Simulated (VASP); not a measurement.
Crystal: Cr.

```
Cr
1.0
    -1.45887    1.45887    1.45887
     1.45887   -1.45887    1.45887
     1.45887    1.45887   -1.45887
Cr
1
Direct
  0.00000 0.00000 0.00000
```

| Item | Value |
| --- | --- |
| Program | VASP 6.6.1 |
| Task | relaxation of cell and atoms |
| Functional | PBEsol |
| Potentials or basis | VASP PAW PBE potentials, release 64 (Cr_pv) |
| Cutoff | 600 eV |
| k mesh | 10 × 10 × 10 |
| Occupations | gaussian, width 0.1 eV |
| Spin | no spin polarisation |

At the start: pressure -24.3 GPa; volume 12.42 Å³/atom.

Problem. How do energy, volume and symmetry change on relaxing?

Solution. Over 4 steps the energy falls by 107.0 meV/atom and the volume is 11.15 Å³/atom (-10.2 %); space group Im-3m (No. 229, to 0.05 Å).

The path:
```tsv
step	energy change (eV)	largest force (eV/Å)	pressure (GPa)	volume (Å³)
1	0.0000	0.0000	-24.26	12.42
2	0.2410	0.0000	71.72	9.34
3	-0.1067	0.0000	-1.64	11.21
4	-0.1070	0.0000	-0.41	11.15
```

Final structure:
```
CELL_PARAMETERS angstrom
-1.40749 1.40749 1.40749
1.40749 -1.40749 1.40749
1.40749 1.40749 -1.40749
ATOMIC_POSITIONS crystal
Cr 0.00000 0.00000 0.00000
```

Caveat: the PAW data sets were made with another functional, which shifts forces and pressure a little; the run has no spin polarisation.

Cost: the PBEsol cell relaxation behind this took 8.2 s of wall time on one MPI rank of Intel Xeon 6975P-C (Granite Rapids). Command: `mpirun -np 1 vasp_std > vasp.out`. The host was shared, so the time is rough.
